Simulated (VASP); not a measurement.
# SiO2 (P4_2/mnm) in VASP: notebook

SiO2 is run at these levels: PBE; tasks: single point, relaxation of cell and atoms.

All numbers are computed with VASP 6.6.1; they aren't measurements. Logs are shortened: lines on timing, memory, paths and dates and some standing lists are left out, and cuts for length are marked.

## Step 1: The cell of the first run

Symmetry: P4_2/mnm, No. 136, tetragonal system. The conventional cell has a = 4.176 Å, b = 4.176 Å, c = 2.674 Å, α = 90.00°, β = 90.00°, γ = 90.00°. Si (site symmetry mmm) has 6 O at 1.76 to 1.80 Å within 2.3 Å. O (site symmetry m2m) has 3 Si at 1.76 to 1.80 Å and 1 O at 2.30 Å within 2.3 Å.

## Step 2: Single point, PBE

INCAR

```
SYSTEM = SiO2
PREC = Accurate
ENCUT = 600
EDIFF = 1E-6
ISMEAR = 0
SIGMA = 0.01
LREAL = .False.
LASPH = .True.
NELM = 120
ALGO = Normal
ISIF = 2
LWAVE = .False.
LCHARG = .False.
GGA = PE
NBANDS = 25
GGA_COMPAT = .False.
```

KPOINTS

```
regular mesh
0
Gamma
  4 4 6
  0 0 0
```

POSCAR

```
SiO2
1.0
    4.1755004916      0.0000000000      0.0000000000
    0.0000000000      4.1755004916      0.0000000000
    0.0000000000      0.0000000000      2.6736061130
Si O
2 4
Direct
    0.0000000000      0.0000000000      0.0000000000
    0.5000000000      0.5000000000      0.5000000000
    0.3054652516      0.3054652516      0.0000000000
    0.1945347484      0.8054652516      0.5000000000
    0.6945347484      0.6945347484      0.0000000000
    0.8054652516      0.1945347484      0.5000000000
```

Potentials or basis: VASP PAW PBE potentials, release 64 (Si, O).

Run with:

```bash
> cat potpaw_PBE.64/Si/POTCAR potpaw_PBE.64/O/POTCAR > POTCAR
> mpirun -np 1 vasp_std > vasp.out
```

OUTCAR:

```text
SYSTEM = SiO2
   PREC = Accurate
   ENCUT = 600
   EDIFF = 1E-6
   ISMEAR = 0
   LREAL = .False.
   LASPH = .True.
   NELM = 120
   ISIF = 2
   GGA = PE

 ion  position               nearest neighbor table
   1  0.000  0.000  0.000-   4 1.76   6 1.76   4 1.76   6 1.76   5 1.80   3 1.80
   2  0.500  0.500  0.500-   3 1.76   5 1.76   3 1.76   5 1.76   4 1.80   6 1.80
   3  0.305  0.305  0.000-   2 1.76   2 1.76   1 1.80
   4  0.195  0.805  0.500-   1 1.76   1 1.76   2 1.80
   5  0.695  0.695  0.000-   2 1.76   2 1.76   1 1.80
   6  0.805  0.195  0.500-   1 1.76   1 1.76   2 1.80

  LATTYP: Found a simple tetragonal cell.
 ALAT       =     4.1755004916
 C/A-ratio  =     0.6403079387

  Lattice vectors:

 A1 = (   4.1755004916,   0.0000000000,   0.0000000000)
 A2 = (   0.0000000000,   4.1755004916,   0.0000000000)
 A3 = (   0.0000000000,   0.0000000000,   2.6736061130)

Analysis of symmetry for initial positions (statically):
=====================================================================
 Subroutine PRICEL returns:
 Original cell was already a primitive cell.

 Routine SETGRP: Setting up the symmetry group for a
 simple tetragonal supercell.

 Subroutine GETGRP returns: Found 16 space group operations
 (whereof  8 operations were pure point group operations)
 out of a pool of 16 trial point group operations.

The static configuration has the point symmetry D_2h.
 The point group associated with its full space group is D_4h.

Analysis of symmetry for dynamics (positions and initial velocities):
=====================================================================
 Subroutine PRICEL returns:
 Original cell was already a primitive cell.

 Routine SETGRP: Setting up the symmetry group for a
 simple tetragonal supercell.

 Subroutine GETGRP returns: Found 16 space group operations
 (whereof  8 operations were pure point group operations)
 out of a pool of 16 trial point group operations.

The dynamic configuration has the point symmetry D_2h.
 The point group associated with its full space group is D_4h.

 Subroutine INISYM returns: Found 16 space group operations
 (whereof  8 operations are pure point group operations),
 and found     1 'primitive' translations

----------------------------------------------------------------------------------------

                                     Primitive cell

  volume of cell :      46.6138

  direct lattice vectors                    reciprocal lattice vectors
     4.175500492  0.000000000  0.000000000     0.239492248  0.000000000  0.000000000
     0.000000000  4.175500492  0.000000000     0.000000000  0.239492248  0.000000000
     0.000000000  0.000000000  2.673606113     0.000000000  0.000000000  0.374026673

  length of vectors
     4.175500492  4.175500492  2.673606113     0.239492248  0.239492248  0.374026673

  position of ions in fractional coordinates (direct lattice)
     0.000000000  0.000000000  0.000000000
     0.500000000  0.500000000  0.500000000
     0.305465252  0.305465252  0.000000000
     0.194534748  0.805465252  0.500000000
     0.694534748  0.694534748  0.000000000
     0.805465252  0.194534748  0.500000000

  ion indices of the primitive-cell ions
   primitive index   ion index
                 1           1
                 2           2
                 3           3
                 4           4
                 5           5
                 6           6

----------------------------------------------------------------------------------------

 KPOINTS: regular mesh

Automatic generation of k-mesh.
 Grid dimensions read from file:
 generate k-points for:    4    4    6

 Generating k-lattice:

  Cartesian coordinates                     Fractional coordinates (reciprocal lattice)
     0.059873062  0.000000000  0.000000000     0.250000000  0.000000000  0.000000000
     0.000000000  0.059873062  0.000000000     0.000000000  0.250000000  0.000000000
     0.000000000  0.000000000  0.062337779     0.000000000  0.000000000  0.166666667

  Length of vectors
     0.059873062  0.059873062  0.062337779

  Shift w.r.t. Gamma in fractional coordinates (k-lattice)
     0.000000000  0.000000000  0.000000000

 Subroutine IBZKPT returns following result:
 ===========================================

 Found     24 irreducible k-points:

 Following reciprocal coordinates:
            Coordinates               Weight
  0.000000  0.000000  0.000000      1.000000
  0.250000  0.000000  0.000000      4.000000
  0.500000  0.000000  0.000000      2.000000
  0.250000  0.250000  0.000000      4.000000
  0.500000  0.250000  0.000000      4.000000
  0.500000  0.500000  0.000000      1.000000
[... 16 lines left out ...]
  0.500000  0.250000  0.500000      4.000000
  0.500000  0.500000  0.500000      1.000000
   k-points           NKPTS =     24   k-points in BZ     NKDIM =     24   number of bands    NBANDS=     25
   number of dos      NEDOS =    301   number of ions     NIONS =      6
   total plane-waves  NPLWV =  31104
   dimension x,y,z NGX =    36 NGY =   36 NGZ =   24
   dimension x,y,z NGXF=    72 NGYF=   72 NGZF=   48
   ions per type =               2   4
   NGX,Y,Z   is equivalent  to a cutoff of  14.33, 14.33, 14.92 a.u.
   NGXF,Y,Z  is equivalent  to a cutoff of  28.67, 28.67, 29.85 a.u.
 SYSTEM =  SiO2
   PREC   = accura    normal or accurate (medium, high low for compatibility)
   ISTART =      0    job   : 0-new  1-cont  2-samecut
   ICHARG =      2    charge: 1-file 2-atom 10-const
   ISPIN  =      1    spin polarized calculation?
   LNONCOLLINEAR =      F non collinear calculations
   LSORBIT =      F    spin-orbit coupling
   LASPH  =      T    aspherical Exc in radial PAW
   ENCUT  =  600.0 eV  44.10 Ry    6.64 a.u.   8.34  8.34  5.34*2*pi/ulx,y,z
   NELM   =    120;   NELMIN=  2; NELMDL= -5     # of ELM steps
   EDIFF  = 0.1E-05   stopping-criterion for ELM
   LREAL  =      F    real-space projection
   EDIFFG = 0.1E-04   stopping-criterion for IOM
   NSW    =      0    number of steps for IOM
   IBRION =     -1    ionic relax: 0-MD 1-quasi-New 2-CG
   NFREE  =      0    steps in history (QN), initial steepest desc. (CG)
   ISIF   =      2    stress and relaxation
   ISYM   =      2    0-nonsym 1-usesym 2-fastsym
   POTIM  = 0.5000    time-step for ionic-motion
   TEBEG  =    0.0;   TEEND  =   0.0 temperature during run
   PSTRESS=    0.0 pullay stress
   NELECT =      32.0000    total number of electrons
   NUPDOWN=      -1.0000    fix difference up-down
   EMIN   =  10.00;   EMAX   =-10.00  energy-range for DOS
   EFERMI =   0.00;   METHOD = LEGACY
   ISMEAR =     0;   SIGMA  =   0.01  broadening in eV -4-tet -1-fermi 0-gaus
   EFERMI_NEDOS =   21; number of points for ismear=-14 and -15
   IALGO  =     38    algorithm
   IMIX   =      4    mixing-type and parameters
     AMIX     =   0.40;   BMIX     =  1.00
     AMIX_MAG =   1.60;   BMIX_MAG =  1.00
  volume/ion in A,a.u.               =       7.77        52.43
  Fermi-wavevector in a.u.,A,eV,Ry     =   1.444176  2.729096 28.376896  2.085643
  Thomas-Fermi vector in A             =   2.562500
   LORBIT       =      0    0 simple, 1 ext, 2 COOP (PROOUT), +10 PAW based schemes
   GGA     = PE    functional components
   LHFCALC =     F    Hartree Fock is set to
   AEXX    =    0.0000 exact exchange contribution
   IVDW    =     0    specifies the selected vdW correction
   LEPSILON=     F    determine dielectric tensor
   LRPA    =     F    only Hartree local field effects (RPA)
 non-spin polarized calculation
 Gauss-broadening in eV      SIGMA  =   0.01
  energy-cutoff  :      600.00
  volume of cell :       46.61
 maximum number of plane-waves:      1570
 NGX is ok and might be reduce to    36

 number of electron      31.9999998 magnetization

 Free energy of the ion-electron system (eV)
  ---------------------------------------------------
  ext. energy  EPLUGINS =         0.00000000
  ---------------------------------------------------
  free energy    TOTEN  =       -46.27767679 eV

  energy without entropy =      -46.27767679  energy(sigma->0) =      -46.27767679

 E-fermi :   8.2988     XC(G=0): -12.2684

 val. band max:        8.2387989173   @ k =   0.0000   0.0000   0.0000
 cond. band min:      13.7925172627   @ k =   0.0000   0.0000   0.0000
 fundamental gap:      5.5537183454
 Fermi energy:         8.2987585746

 k-point     1 :       0.0000    0.0000    0.0000
  band No.  band energies     occupation
      1     -14.3311      2.00000
      2     -10.7073      2.00000
      3     -10.7073      2.00000
      4     -10.4341      2.00000
      5      -2.6819      2.00000
      6       1.8013      2.00000
[... 17 lines left out ...]
     24      22.5660      0.00000
     25      24.0951      0.00000

 k-point     2 :       0.2500    0.0000    0.0000
  band No.  band energies     occupation
      1     -14.0056      2.00000
      2     -11.7955      2.00000
      3     -10.5458      2.00000
      4     -10.0158      2.00000
      5      -2.2386      2.00000
      6       0.4991      2.00000
[... 17 lines left out ...]
     24      21.8162      0.00000
     25      23.6213      0.00000

 k-point     3 :       0.5000    0.0000    0.0000
  band No.  band energies     occupation
      1     -13.0885      2.00000
      2     -13.0885      2.00000
      3     -10.1837      2.00000
      4     -10.1837      2.00000
      5      -1.0964      2.00000
      6      -1.0964      2.00000
[... 552 lines left out ...]
 k-point    23 :       0.5000    0.2500    0.5000
  band No.  band energies     occupation
      1     -11.3386      2.00000
      2     -11.3386      2.00000
      3     -10.1701      2.00000
      4     -10.1701      2.00000
      5      -2.0434      2.00000
      6      -2.0434      2.00000
[... 17 lines left out ...]
     24      21.8685      0.00000
     25      23.6506      0.00000

 k-point    24 :       0.5000    0.5000    0.5000
  band No.  band energies     occupation
      1     -11.3004      2.00000
      2     -11.3004      2.00000
      3     -10.1385      2.00000
      4     -10.1385      2.00000
      5      -2.5536      2.00000
      6      -2.5536      2.00000
[... 17 lines left out ...]
     24      22.2664      0.00000
     25      23.8774      0.00000

------------------------ aborting loop because EDIFF is reached ----------------------------------------

  FORCE on cell =-STRESS in cart. coord.  units (eV):
  Direction    XX          YY          ZZ          XY          YZ          ZX
  --------------------------------------------------------------------------------------
  -------------------------------------------------------------------------------------
  Total        2.7983131      2.7983131      2.9523227      0.0000000      0.0000000      0.0000000
  in kB       96.1816870     96.1816870    101.4751969      0.0000000      0.0000000      0.0000000
  external PRESSURE =      97.9461903 kB  Pullay stress =       0.0000000 kB

 VOLUME and BASIS-vectors are now :
 -----------------------------------------------------------------------------
  energy-cutoff  :      600.00
  volume of cell :       46.61
      direct lattice vectors                 reciprocal lattice vectors
     4.175500492  0.000000000  0.000000000     0.239492248  0.000000000  0.000000000
     0.000000000  4.175500492  0.000000000     0.000000000  0.239492248  0.000000000
     0.000000000  0.000000000  2.673606113     0.000000000  0.000000000  0.374026673

 POSITION                                       TOTAL-FORCE (eV/Angst)
 -----------------------------------------------------------------------------------
      0.00000      0.00000      0.00000         0.000000      0.000000      0.000000
      2.08775      2.08775      1.33680         0.000000      0.000000      0.000000
      1.27547      1.27547      0.00000        -0.011693     -0.011693      0.000000
      0.81228      3.36322      1.33680         0.011693     -0.011693      0.000000
      2.90003      2.90003      0.00000         0.011693      0.011693     -0.000000
      3.36322      0.81228      1.33680        -0.011693      0.011693     -0.000000
 -----------------------------------------------------------------------------------
    total drift:                                0.000000      0.000000      0.000000

  FREE ENERGIE OF THE ION-ELECTRON SYSTEM (eV)
  ---------------------------------------------------
  free  energy   TOTEN  =       -46.2776767881 eV

  energy  without entropy=      -46.2776767881  energy(sigma->0) =      -46.27767679
```

Run time: 29 s. Hardware: 1 thread of Intel Xeon (Emerald Rapids), shared host; peak memory 0.18 GiB.

Results:

```yaml
Free_energy: -46.2777 eV
Pressure: 9.8 GPa
Largest_force: 0.017 eV/Å
Band_gap_on_the_k_mesh: 5.55 eV
```

Forces on the atoms (eV/Å):
```
Si   0.000  0.000  0.000
Si   0.000  0.000  0.000
O   -0.012 -0.012  0.000
O    0.012 -0.012  0.000
O    0.012  0.012  0.000
O   -0.012  0.012  0.000
```

Caveat: the cell stands under pressure. A hybrid or GW would open this gap; PBE tends to underestimate it.

## Step 3: Single point, PBE

This run uses another cell than the first one, of 7.35 Å³/atom.

INCAR

```
PREC = Accurate
ENCUT = 600
EDIFF = 1E-6
ISMEAR = 0
SIGMA = 0.01
LREAL = F
LASPH = T
NELM = 120
ALGO = Normal
ISIF = 2
LWAVE = F
LCHARG = F
GGA = PE
NBANDS = 25
GGA_COMPAT = F
```

KPOINTS

```
regular mesh
0
Gamma
  4 4 6
```

POSCAR

```
SiO2
1.0
    4.0867951523      0.0000000000      0.0000000000
    0.0000000000      4.0867951523      0.0000000000
    0.0000000000      0.0000000000      2.6394206167
Si O
2 4
Direct
    0.0000000000      0.0000000000      0.0000000000
    0.5000000000      0.5000000000      0.5000000000
    0.3036681827      0.3036681827      0.0000000000
    0.1963318173      0.8036681827      0.5000000000
    0.6963318173      0.6963318173      0.0000000000
    0.8036681827      0.1963318173      0.5000000000
```

Potentials or basis: VASP PAW PBE potentials, release 64 (Si, O).

Run with:

```bash
> cat potpaw_PBE.64/Si/POTCAR potpaw_PBE.64/O/POTCAR > POTCAR
> mpirun -np 1 vasp_std > vasp.out
```

Wall time 19 s (1 thread of Intel Xeon (Emerald Rapids), shared host); peak memory 0.18 GiB.

It converged, with:

```yaml
Free_energy: -45.9638 eV
Pressure: 29.8 GPa
Largest_force: 0.014 eV/Å
Band_gap_on_the_k_mesh: 6.49 eV
```

Forces in eV/Å, atoms in the order of the input:
```
Si   0.000  0.000  0.000
Si   0.000  0.000  0.000
O   -0.010 -0.010  0.000
O    0.010 -0.010  0.000
O    0.010  0.010  0.000
O   -0.010  0.010  0.000
```

Stress tensor (GPa, compression positive):
```
29.61  0.00  0.00
 0.00 29.61  0.00
 0.00  0.00 30.22
```

Levels at points of the mesh, in eV from the valence-band top:
```csv
k point,band 14,band 15,band 16,band 17,band 18,band 19
"(0.00, 0.00, 0.00)",-0.93,-0.93,0.00,6.49,6.77,8.74
"(0.50, 0.00, 0.00)",-2.81,-1.10,-1.10,8.35,8.35,9.36
"(0.50, 0.50, 0.00)",-2.94,-2.45,-2.45,8.03,8.03,10.49
"(0.00, 0.00, 0.50)",-3.43,-2.86,-2.86,9.83,9.83,13.13
"(0.50, 0.00, 0.50)",-2.40,-1.91,-1.91,9.28,9.28,10.58
"(0.50, 0.50, 0.50)",-1.78,-1.70,-1.70,7.73,7.73,11.58
```

Caveat: the cell stands under pressure.

## Step 4: Relaxation of cell and atoms, PBE, target pressure 40 GPa, at which the enthalpy is minimised

This run uses another cell than the first one, of 7.75 Å³/atom.

INCAR

```
  PREC = Accurate
  ENCUT = 600
  EDIFF = 1E-7
  ISMEAR = 0
  SIGMA = 0.01
  LREAL = F
  LASPH = T
  NELM = 120
  ALGO = Normal
  ISIF = 3
  LWAVE = F
  LCHARG = F
  GGA = PE
  IBRION = 2
  NSW = 80
  EDIFFG = -0.01
  PSTRESS = 400.0
  GGA_COMPAT = F
  NELMIN = 4
```

KPOINTS is that of step 3.

POSCAR

```
SiO2
1.0
    4.1773000000      0.0000000000      0.0000000000
    0.0000000000      4.1773000000      0.0000000000
    0.0000000000      0.0000000000      2.6652000000
Si O
2 4
Direct
    0.0000000000      0.0000000000      0.0000000000
    0.5000000000      0.5000000000      0.5000000000
    0.3059000000      0.3059000000      0.0000000000
    0.1941000000      0.8059000000      0.5000000000
    0.6941000000      0.6941000000      0.0000000000
    0.8059000000      0.1941000000      0.5000000000
```

Run with:

```bash
> cat potpaw_PBE.64/Si/POTCAR potpaw_PBE.64/O/POTCAR > POTCAR
> mpirun -np 1 vasp_std > vasp.out
```

Run time: 2.4 min. Hardware: 1 thread of Intel Xeon 8481C, shared host; peak memory 0.19 GiB.

Results (log left out):

```yaml
Free_energy: -45.7459 eV
Relaxed_volume: 7.17 Å³/atom
Relaxed_cell: a = 4.049 Å, b = 4.049 Å, c = 2.625 Å, α = 90.00°, β = 90.00°, γ = 90.00°
Space_group_after_relaxing_to_0.1_Å: P4_2/mnm (No. 136)
Energy_change_on_relaxing_the_run_minimises_the_enthalpy: +87.2 meV/atom
Ionic_steps: 10
Pressure_after_relaxing: 40.0 GPa
Largest_force_after_relaxing: 0.004 eV/Å
Band_gap_on_the_k_mesh: 6.81 eV
```

Forces on the atoms (eV/Å):
```
Si   0.000  0.000  0.000
Si   0.000  0.000  0.000
O   -0.003 -0.003  0.000
O    0.003 -0.003  0.000
O    0.003  0.003  0.000
O   -0.003  0.003  0.000
```

The path:
```csv
step,energy change (eV),largest force (eV/Å),pressure (GPa),volume (Å³)
1,0.0000,0.0983,10.96,46.51
2,3.1199,1.6318,120.95,37.68
3,0.4740,0.5721,38.86,43.33
4,0.5036,0.5917,40.13,43.21
5,0.5630,0.3858,40.68,42.89
6,0.5306,0.0617,40.33,43.00
7,0.5134,0.0043,39.57,43.06
8,0.5157,0.0057,39.69,43.05
9,0.5322,0.0153,40.40,42.99
10,0.5230,0.0036,40.00,43.02
```

Final structure:
```
CELL_PARAMETERS angstrom
4.04867 0.00000 0.00000
0.00000 4.04867 0.00000
0.00000 0.00000 2.62473
ATOMIC_POSITIONS crystal
Si 0.00000 0.00000 0.00000
Si 0.50000 0.50000 0.50000
O 0.30301 0.30301 0.00000
O 0.19699 0.80301 0.50000
O 0.69699 0.69699 0.00000
O 0.80301 0.19699 0.50000
```

Levels at points of the mesh, in eV from the valence-band top:
| k point | band 13 | band 14 | band 15 | band 16 | band 17 | band 18 | band 19 | band 20 |
| --- | --- | --- | --- | --- | --- | --- | --- | --- |
| (0.00, 0.00, 0.00) | -2.52 | -0.95 | -0.95 | 0.00 | 6.81 | 6.92 | 8.88 | 8.88 |
| (0.50, 0.00, 0.00) | -2.87 | -2.87 | -1.12 | -1.12 | 8.60 | 8.60 | 9.53 | 9.53 |
| (0.50, 0.50, 0.00) | -3.04 | -3.04 | -2.53 | -2.53 | 8.30 | 8.30 | 10.69 | 10.69 |
| (0.00, 0.00, 0.50) | -3.59 | -3.59 | -2.94 | -2.94 | 10.17 | 10.17 | 13.37 | 13.37 |
| (0.50, 0.00, 0.50) | -2.45 | -2.45 | -1.97 | -1.97 | 9.51 | 9.51 | 10.90 | 10.90 |
| (0.50, 0.50, 0.50) | -1.79 | -1.79 | -1.77 | -1.77 | 8.01 | 8.01 | 11.79 | 11.79 |

Caveat: the cell is relaxed towards a set pressure, so the run minimises the enthalpy, not the energy.

## Step 5: The runs side by side

| task | cell | gap on the mesh (eV) | pressure (GPa) | largest force (eV/Å) |
| --- | --- | --- | --- | --- |
| single point | a = 4.176, b = 4.176, c = 2.674 Å, 6 atoms, atomic positions A | 5.55 | 9.8 | 0.02 |
| single point | a = 4.087, b = 4.087, c = 2.639 Å, 6 atoms, atomic positions B | 6.49 | 29.8 | 0.01 |
| relaxation of cell and atoms | relaxed to 40 GPa from a = 4.177, b = 4.177, c = 2.665 Å, 6 atoms, atomic positions C | 6.81 | 40.0 | - |

Alike in all rows: level PBE; potentials or basis VASP PAW PBE potentials, release 64 (Si, O); no spin polarisation; k mesh 4 × 4 × 6; cutoff (eV) 600; smearing gaussian 0.01 eV.

Caveats: the cell stands under pressure (at least some runs); the cell is relaxed towards a set pressure, so the run minimises the enthalpy, not the energy (at least some runs).

Total energies depend on the potentials used, so only differences within one code and one set of settings carry meaning.
